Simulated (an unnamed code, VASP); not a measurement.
# One calculation of SnO2, two programs

```xyz
3
Lattice="3.1939 0.0000 0.0000 -1.5970 2.7660 0.0000 0.0000 0.0000 4.9638" Properties=species:S:1:pos:R:3 pbc="T T T"
Sn    0.0000    0.0000    0.0000
O     1.5970    0.9220    3.9593
O     0.0000    1.8440    1.0046
```

Alike in both runs: functional PBEsol; k mesh 12 × 12 × 6; occupations gaussian, width 0.02 eV; no spin polarisation.

The unnamed code relaxed the structure, and its values are those at the end. VASP's run is a single point on that final structure, the one shown.

```csv
,VASP,unnamed code
version,VASP 6.6.1,unnamed code
potentials or method,"VASP PAW PBE potentials, release 64 (Sn_d, O)","scalar-relativistic, plane waves, PAW"
plane-wave cutoff (eV),520,420
valence electrons in the cell,26,26
```

|  | VASP | unnamed code | unnamed code less VASP |
| --- | --- | --- | --- |
| gap on the k mesh at the Fermi level (eV) | 2.23 | 2.25 | +0.020 |
| least direct gap on the mesh (eV) | 2.44 | 2.46 | +0.015 |
| pressure (GPa) | 0.6 | 0.1 | -0.56 |
| rms of the force components (eV/Å) | 0.024 | 0.000 | -0.0240 |

VASP's potentials were made for PBE, not for PBEsol. The functional is the same, so the differences come from potentials, cutoffs and numerics.

Time and hardware:

|  | unnamed code | VASP |
| --- | --- | --- |
| wall time | 61 s | not given |
| run on | 1 thread | 1 core |
| processor | Intel Xeon at 2.5 GHz (Skylake/Cascade Lake) | AMD EPYC 7R32 (Zen 2) |
| launch command | `dft run input.yaml --threads 1 --pin off --max-ram 2560MiB --backend cpu --events-out ev --progress --plain --runs-dir out` | `mpirun -np 1 vasp_std > vasp.out` |

Each run was timed once on a shared host, so it is rough. The unnamed code's time covers its whole relaxation, of 6 steps. The unnamed code was a development build.
